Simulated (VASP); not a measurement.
SrPb: single point with PBE

SrPb, a sheet with vacuum:

```
Sr Pb
1.0
     5.20690    0.00000    0.00000
    -2.60345    4.50931    0.00000
     0.00000    0.00000   14.00000
Sr Pb
1 1
Direct
  0.33333 0.66667 0.50000
  0.00000 0.00000 0.50000
```

The cell was generated, and may not be a known phase.

| Property | Result |
| --- | --- |
| Program | VASP 6.6.1 |
| Task | single point |
| Functional | PBE |
| Potentials or basis | VASP PAW PBE potentials, release 64 (Sr_sv, Pb_d) |
| Cutoff | 520 eV |
| k mesh | 6 × 6 × 1 |
| Occupations | gaussian, width 0.1 eV |
| Spin | no spin polarisation |
| Dipole correction | yes |
| Further INCAR settings | ALGO = Normal; EDIFF = 1e-06; NBANDS = 19 |

| Property | Result |
| --- | --- |
| Band gap on the k mesh | zero (bands 12 and 13 overlap by 0.14 eV) |

Levels at points of the mesh, in eV from the Fermi level:
```csv
k point,band 10,band 11,band 12,band 13,band 14,band 15
"(0.00, 0.00, 0.00)",-8.22,-0.31,-0.31,-0.15,1.66,3.52
"(0.50, 0.00, 0.00)",-7.78,-1.28,-0.02,0.54,2.46,3.10
```

Wall time 40 s on 1 thread of AMD EPYC 9755 128-Core Processor, with other jobs on the host, peak memory 0.39 GiB.

Caveat: spin-orbit coupling is left out, which moves the levels of the heavy elements.
